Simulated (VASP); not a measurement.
# TiSi (zincblende type) (F-43m) in VASP: further runs

TiSi (zincblende type) is run at these levels: PBE; tasks: single point, relaxation of cell and atoms.

Program: VASP 6.6.1. These are calculated values, not measurements. Logs are shortened: lines on timing, memory, paths and dates and some standing lists are left out, and cuts for length are marked.

**1. The cell of the first run**

The structure is cubic, space group F-43m (No. 216). Conventional cell: a = 5.791 Å, b = 5.791 Å, c = 5.791 Å, α = 90.00°, β = 90.00°, γ = 90.00°. Within 3.3 Å of Ti (site symmetry -43m) lie 4 Si at 2.51 Å. Within 3.3 Å of Si (site symmetry -43m) lie 4 Ti at 2.51 Å.

**2. Single point, PBE**

INCAR

```
ALGO = Normal ; EDIFF = 1E-6
ENCUT = 520 ; GGA = PE
ISIF = 2 ; ISMEAR = -1
LASPH = True ; LCHARG = False
LREAL = False ; LWAVE = False
NBANDS = 15 ; NELM = 60
PREC = Accurate ; SIGMA = 0.05
```

KPOINTS

```
k-points
0
Gamma
  12 12 12
```

POSCAR

```
TiSi
1.0
    0.0000000000      2.8954153913      2.8954153913
    2.8954153913      0.0000000000      2.8954153913
    2.8954153913      2.8954153913      0.0000000000
Ti Si
1 1
Direct
    0.0000000000      0.0000000000      0.0000000000
    0.2500000000      0.2500000000      0.2500000000
```

Potentials or basis: VASP PAW PBE potentials, release 64 (Ti_sv, Si).

Command:

```console
> cat potpaw_PBE.64/Ti_sv/POTCAR potpaw_PBE.64/Si/POTCAR > POTCAR
> mpirun -np 1 vasp_std > vasp.out
```

OUTCAR:

```text
EDIFF = 1E-6
   ENCUT = 520
   GGA = PE
   ISIF = 2
   ISMEAR = -1
   LASPH = True
   LREAL = False
   NELM = 60
   PREC = Accurate

 ion  position               nearest neighbor table
   1  0.000  0.000  0.000-   2 2.51   2 2.51   2 2.51   2 2.51
   2  0.250  0.250  0.250-   1 2.51   1 2.51   1 2.51   1 2.51

  LATTYP: Found a face centered cubic cell.
 ALAT       =     5.7908307826

  Lattice vectors:

 A1 = (   0.0000000000,   2.8954153913,   2.8954153913)
 A2 = (   2.8954153913,   0.0000000000,   2.8954153913)
 A3 = (   2.8954153913,   2.8954153913,   0.0000000000)

Analysis of symmetry for initial positions (statically):
=====================================================================
 Subroutine PRICEL returns:
 Original cell was already a primitive cell.

 Routine SETGRP: Setting up the symmetry group for a
 face centered cubic supercell.

 Subroutine GETGRP returns: Found 24 space group operations
 (whereof 24 operations were pure point group operations)
 out of a pool of 48 trial point group operations.

The static configuration has the point symmetry T_d .

Analysis of symmetry for dynamics (positions and initial velocities):
=====================================================================
 Subroutine PRICEL returns:
 Original cell was already a primitive cell.

 Routine SETGRP: Setting up the symmetry group for a
 face centered cubic supercell.

 Subroutine GETGRP returns: Found 24 space group operations
 (whereof 24 operations were pure point group operations)
 out of a pool of 48 trial point group operations.

The dynamic configuration has the point symmetry T_d .

 Subroutine INISYM returns: Found 24 space group operations
 (whereof 24 operations are pure point group operations),
 and found     1 'primitive' translations

----------------------------------------------------------------------------------------

                                     Primitive cell

  volume of cell :      48.5470

  direct lattice vectors                    reciprocal lattice vectors
     0.000000000  2.895415391  2.895415391    -0.172686794  0.172686794  0.172686794
     2.895415391  0.000000000  2.895415391     0.172686794 -0.172686794  0.172686794
     2.895415391  2.895415391  0.000000000     0.172686794  0.172686794 -0.172686794

  length of vectors
     4.094735715  4.094735715  4.094735715     0.299102300  0.299102300  0.299102300

  position of ions in fractional coordinates (direct lattice)
     0.000000000  0.000000000  0.000000000
     0.250000000  0.250000000  0.250000000

  ion indices of the primitive-cell ions
   primitive index   ion index
                 1           1
                 2           2

----------------------------------------------------------------------------------------

 KPOINTS: k-points

Automatic generation of k-mesh.
 Grid dimensions read from file:
 generate k-points for:   12   12   12

 Generating k-lattice:

  Cartesian coordinates                     Fractional coordinates (reciprocal lattice)
    -0.014390566  0.014390566  0.014390566     0.083333333  0.000000000  0.000000000
     0.014390566 -0.014390566  0.014390566     0.000000000  0.083333333  0.000000000
     0.014390566  0.014390566 -0.014390566     0.000000000  0.000000000  0.083333333

  Length of vectors
     0.024925192  0.024925192  0.024925192

  Shift w.r.t. Gamma in fractional coordinates (k-lattice)
     0.000000000  0.000000000  0.000000000

 Subroutine IBZKPT returns following result:
 ===========================================

 Found     72 irreducible k-points:

 Following reciprocal coordinates:
            Coordinates               Weight
  0.000000  0.000000  0.000000      1.000000
  0.083333  0.000000  0.000000      8.000000
  0.166667  0.000000  0.000000      8.000000
  0.250000  0.000000  0.000000      8.000000
  0.333333  0.000000  0.000000      8.000000
  0.416667  0.000000  0.000000      8.000000
[... 16 lines left out ...]
  0.500000  0.166667  0.000000     24.000000
 -0.416667  0.166667  0.000000     24.000000
 [... further k-points ...]
   k-points           NKPTS =     72   k-points in BZ     NKDIM =     72   number of bands    NBANDS=     15
   number of dos      NEDOS =    301   number of ions     NIONS =      2
   total plane-waves  NPLWV =  27000
   dimension x,y,z NGX =    30 NGY =   30 NGZ =   30
   dimension x,y,z NGXF=    60 NGYF=   60 NGZF=   60
   ions per type =               1   1
   NGX,Y,Z   is equivalent  to a cutoff of  12.18, 12.18, 12.18 a.u.
   NGXF,Y,Z  is equivalent  to a cutoff of  24.36, 24.36, 24.36 a.u.
 SYSTEM =  unknown system
   PREC   = accura    normal or accurate (medium, high low for compatibility)
   ISTART =      0    job   : 0-new  1-cont  2-samecut
   ICHARG =      2    charge: 1-file 2-atom 10-const
   ISPIN  =      1    spin polarized calculation?
   LNONCOLLINEAR =      F non collinear calculations
   LSORBIT =      F    spin-orbit coupling
   LASPH  =      T    aspherical Exc in radial PAW
   ENCUT  =  520.0 eV  38.22 Ry    6.18 a.u.   7.61  7.61  7.61*2*pi/ulx,y,z
   NELM   =     60;   NELMIN=  2; NELMDL= -5     # of ELM steps
   EDIFF  = 0.1E-05   stopping-criterion for ELM
   LREAL  =      F    real-space projection
   EDIFFG = 0.1E-04   stopping-criterion for IOM
   NSW    =      0    number of steps for IOM
   IBRION =     -1    ionic relax: 0-MD 1-quasi-New 2-CG
   NFREE  =      0    steps in history (QN), initial steepest desc. (CG)
   ISIF   =      2    stress and relaxation
   ISYM   =      2    0-nonsym 1-usesym 2-fastsym
   POTIM  = 0.5000    time-step for ionic-motion
   TEBEG  =    0.0;   TEEND  =   0.0 temperature during run
   PSTRESS=    0.0 pullay stress
   NELECT =      16.0000    total number of electrons
   NUPDOWN=      -1.0000    fix difference up-down
   EMIN   =  10.00;   EMAX   =-10.00  energy-range for DOS
   EFERMI =   0.00;   METHOD = LEGACY
   ISMEAR =    -1;   SIGMA  =   0.05  broadening in eV -4-tet -1-fermi 0-gaus
   EFERMI_NEDOS =   21; number of points for ismear=-14 and -15
   IALGO  =     38    algorithm
   IMIX   =      4    mixing-type and parameters
     AMIX     =   0.40;   BMIX     =  1.00
     AMIX_MAG =   1.60;   BMIX_MAG =  1.00
  volume/ion in A,a.u.               =      24.27       163.81
  Fermi-wavevector in a.u.,A,eV,Ry     =   1.130821  2.136942 17.398540  1.278757
  Thomas-Fermi vector in A             =   2.267519
   LORBIT       =      0    0 simple, 1 ext, 2 COOP (PROOUT), +10 PAW based schemes
   GGA     = PE    functional components
   LHFCALC =     F    Hartree Fock is set to
   AEXX    =    0.0000 exact exchange contribution
   IVDW    =     0    specifies the selected vdW correction
   LEPSILON=     F    determine dielectric tensor
   LRPA    =     F    only Hartree local field effects (RPA)
 non-spin polarized calculation
  energy-cutoff  :      520.00
  volume of cell :       48.55
 maximum number of plane-waves:      1323
   NGX = 15   NGY = 15   NGZ = 15

 number of electron      15.9999995 magnetization

 Free energy of the ion-electron system (eV)
  ---------------------------------------------------
  ext. energy  EPLUGINS =         0.00000000
  ---------------------------------------------------
  free energy    TOTEN  =       -12.05729320 eV

  energy without entropy =      -12.05344690  energy(sigma->0) =      -12.05537005

 E-fermi :   3.9772     XC(G=0):  -9.2018

 val. band max:        3.9091038051   @ k =   0.5000   0.5000   0.0000
 cond. band min:       4.0689468194   @ k =   0.5000   0.5000   0.0000
 fundamental gap:      0.1598430143
 Fermi energy:         3.9771583864

 k-point     1 :       0.0000    0.0000    0.0000
  band No.  band energies     occupation
      1     -52.9934      2.00000
      2     -29.2387      2.00000
      3     -29.2387      2.00000
      4     -29.2387      2.00000
      5      -3.9491      2.00000
      6       2.9767      2.00000
      7       2.9767      2.00000
      8       2.9767      2.00000
      9       4.9983      0.00000
     10       4.9983      0.00000
     11       9.5722      0.00000
     12      10.0488      0.00000
     13      10.0488      0.00000
     14      10.0488      0.00000
     15      11.4970      0.00000

 k-point     2 :       0.0833    0.0000    0.0000
  band No.  band energies     occupation
      1     -52.9933      2.00000
      2     -29.2401      2.00000
      3     -29.2390      2.00000
      4     -29.2390      2.00000
      5      -3.8750      2.00000
      6       2.8783      2.00000
      7       3.0035      2.00000
      8       3.0035      2.00000
      9       4.9814      0.00000
     10       4.9814      0.00000
     11       9.1253      0.00000
     12       9.8752      0.00000
     13       9.8752      0.00000
     14      10.0608      0.00000
     15      11.6945      0.00000

 k-point     3 :       0.1667    0.0000    0.0000
  band No.  band energies     occupation
      1     -52.9931      2.00000
      2     -29.2438      2.00000
      3     -29.2395      2.00000
      4     -29.2395      2.00000
      5      -3.6611      2.00000
      6       2.6146      2.00000
      7       3.0724      2.00000
      8       3.0724      2.00000
      9       4.9522      0.00000
     10       4.9522      0.00000
     11       8.0982      0.00000
     12       9.4922      0.00000
     13       9.4922      0.00000
     14      10.2971      0.00000
     15      12.0919      0.00000

 k-point     4 :       0.2500    0.0000    0.0000
  band No.  band energies     occupation
      1     -52.9928      2.00000
      2     -29.2489      2.00000
      3     -29.2403      2.00000
      4     -29.2403      2.00000
      5      -3.3349      2.00000
      6       2.2528      2.00000
      7       3.1523      2.00000
      8       3.1523      2.00000
      9       4.9602      0.00000
     10       4.9602      0.00000
     11       7.0370      0.00000
     12       9.0316      0.00000
     13       9.0316      0.00000
     14      10.4357      0.00000
     15      12.3500      0.00000
[... 307 lines left out ...]
 k-point    22 :       0.4167    0.1667    0.0000
  band No.  band energies     occupation
      1     -52.9922      2.00000
      2     -29.2550      2.00000
      3     -29.2437      2.00000
      4     -29.2429      2.00000
      5      -2.6371      2.00000
      6       1.8052      2.00000
      7       3.1133      2.00000
      8       3.3421      1.99999
      9       4.7739      0.00000
     10       5.2816      0.00000
     11       5.7923      0.00000
     12       7.5566      0.00000
     13       7.8776      0.00000
     14      10.6491      0.00000
     15      12.2935      0.00000

 k-point    23 :       0.5000    0.1667    0.0000
  band No.  band energies     occupation
      1     -52.9921      2.00000
      2     -29.2572      2.00000
      3     -29.2448      2.00000
      4     -29.2430      2.00000
      5      -2.3824      2.00000
      6       1.6492      2.00000
      7       3.0113      2.00000
      8       3.3737      1.99999
      9       4.9236      0.00000
     10       5.2480      0.00000
     11       5.4005      0.00000
     12       7.4596      0.00000
     13       7.5519      0.00000
     14      10.5799      0.00000
     15      12.4387      0.00000

 k-point    24 :      -0.4167    0.1667    0.0000
  band No.  band energies     occupation
      1     -52.9921      2.00000
      2     -29.2574      2.00000
      3     -29.2455      2.00000
      4     -29.2427      2.00000
      5      -2.3448      2.00000
      6       1.6530      2.00000
      7       2.9324      2.00000
      8       3.3845      1.99999
      9       4.9835      0.00000
     10       5.0948      0.00000
     11       5.4957      0.00000
     12       7.1606      0.00000
     13       7.8274      0.00000
     14      10.6066      0.00000
     15      12.4793      0.00000

 [... further k-points ...]
[... 5 lines left out ...]
  --------------------------------------------------------------------------------------
  -------------------------------------------------------------------------------------
  Total        0.0169174      0.0169174      0.0169174      0.0000000      0.0000000     -0.0000000
  in kB        0.5583188      0.5583188      0.5583188      0.0000000      0.0000000     -0.0000000
  external PRESSURE =       0.5583188 kB  Pullay stress =       0.0000000 kB

 VOLUME and BASIS-vectors are now :
 -----------------------------------------------------------------------------
  energy-cutoff  :      520.00
  volume of cell :       48.55
      direct lattice vectors                 reciprocal lattice vectors
     0.000000000  2.895415391  2.895415391    -0.172686794  0.172686794  0.172686794
     2.895415391  0.000000000  2.895415391     0.172686794 -0.172686794  0.172686794
     2.895415391  2.895415391  0.000000000     0.172686794  0.172686794 -0.172686794

 POSITION                                       TOTAL-FORCE (eV/Angst)
 -----------------------------------------------------------------------------------
      0.00000      0.00000      0.00000        -0.000000     -0.000000     -0.000000
      1.44771      1.44771      1.44771         0.000000      0.000000      0.000000
 -----------------------------------------------------------------------------------
    total drift:                                0.000000      0.000000      0.000000

  FREE ENERGIE OF THE ION-ELECTRON SYSTEM (eV)
  ---------------------------------------------------
  free  energy   TOTEN  =       -12.0572931967 eV

  energy  without entropy=      -12.0534468994  energy(sigma->0) =      -12.05537005
```

It took 87 s on 1 thread of Intel Xeon 8259CL, shared host; peak memory 0.2 GiB.

What came out:

* Free energy: -12.0573 eV
* Pressure: 0.1 GPa
* Band gap on the k mesh: 0.16 eV, direct

Levels at points of the mesh, in eV from the valence-band top:
```csv
k point,band 5,band 6,band 7,band 8,band 9,band 10,band 11,band 12
"(0.00, 0.00, 0.00)",-7.86,-0.93,-0.93,-0.93,1.09,1.09,5.66,6.14
"(0.50, 0.00, 0.00)",-6.39,-2.51,-0.67,-0.67,1.32,1.32,1.49,4.14
"(0.50, 0.50, 0.00)",-5.87,-2.57,0.00,0.00,0.16,1.61,1.66,2.12
```

A k mesh can miss the band edges.

**3. Relaxation of cell and atoms, PBE**

This run uses another cell than the first one, of 25.65 Å³/atom, 1.057 times its volume.

INCAR

```
ALGO = Normal ; EDIFF = 1E-6
EDIFFG = -0.005 ; ENCUT = 600
GGA = PE ; IBRION = 2
ISIF = 3 ; ISMEAR = -1
LASPH = T ; LCHARG = F
LREAL = F ; LWAVE = F
NELM = 80 ; NSW = 100
PREC = Accurate ; SIGMA = 0.05
```

KPOINTS is that of step 2.

POSCAR

```
TiSi
1.0
    0.0000000000      2.9490149925      2.9490149925
    2.9490149925      0.0000000000      2.9490149925
    2.9490149925      2.9490149925      0.0000000000
Ti Si
1 1
Direct
    0.0000000000      0.0000000000      0.0000000000
    0.2500000000      0.2500000000      0.2500000000
```

Potentials or basis: VASP PAW PBE potentials, release 64 (Ti_sv, Si).

Command:

```console
> cat potpaw_PBE.64/Ti_sv/POTCAR potpaw_PBE.64/Si/POTCAR > POTCAR
> mpirun -np 1 vasp_std > vasp.out
```

Wall time 4.8 min (1 thread of Intel Xeon 8259CL, shared host); peak memory 0.25 GiB.

The run converged. Its results:

```yaml
Free_energy: -12.0575 eV
Relaxed_volume: 24.30 Å³/atom
Relaxed_cell: a = 4.096 Å, b = 4.096 Å, c = 4.096 Å, α = 60.00°, β = 60.00°, γ = 60.00°
Space_group_after_relaxing_to_0.05_Å: F-43m (No. 216)
Energy_gained_by_relaxing: 13.4 meV/atom
Ionic_steps: 3
Pressure_after_relaxing: 0.0 GPa
Band_gap_on_the_k_mesh: 0.16 eV, direct
```

Step by step:
| step | energy change (eV) | largest force (eV/Å) | pressure (GPa) | volume (Å³) |
| --- | --- | --- | --- | --- |
| 1 | 0.0000 | 0.0000 | -3.11 | 51.29 |
| 2 | -0.0236 | 0.0000 | 1.16 | 47.69 |
| 3 | -0.0268 | 0.0000 | -0.01 | 48.59 |

Final structure:
```yaml
crystal:
  lattice:
    - [0.00000, 2.89633, 2.89633]
    - [2.89633, 0.00000, 2.89633]
    - [2.89633, 2.89633, 0.00000]
  atoms:
    - { symbol: Ti, position: [0.00000, 0.00000, 0.00000] }
    - { symbol: Si, position: [0.25000, 0.25000, 0.25000] }
```

Levels at points of the mesh, in eV from the valence-band top:
| k point | band 4 | band 5 | band 6 | band 7 | band 8 | band 9 | band 10 | band 11 | band 12 |
| --- | --- | --- | --- | --- | --- | --- | --- | --- | --- |
| (0.00, 0.00, 0.00) | -33.15 | -7.85 | -0.93 | -0.93 | -0.93 | 1.09 | 1.09 | 5.66 | 6.13 |
| (0.50, 0.00, 0.00) | -33.15 | -6.39 | -2.51 | -0.67 | -0.67 | 1.31 | 1.31 | 1.49 | 4.13 |
| (0.50, 0.50, 0.00) | -33.16 | -5.87 | -2.57 | 0.00 | 0.00 | 0.16 | 1.61 | 1.65 | 2.12 |

A k mesh can miss the band edges.
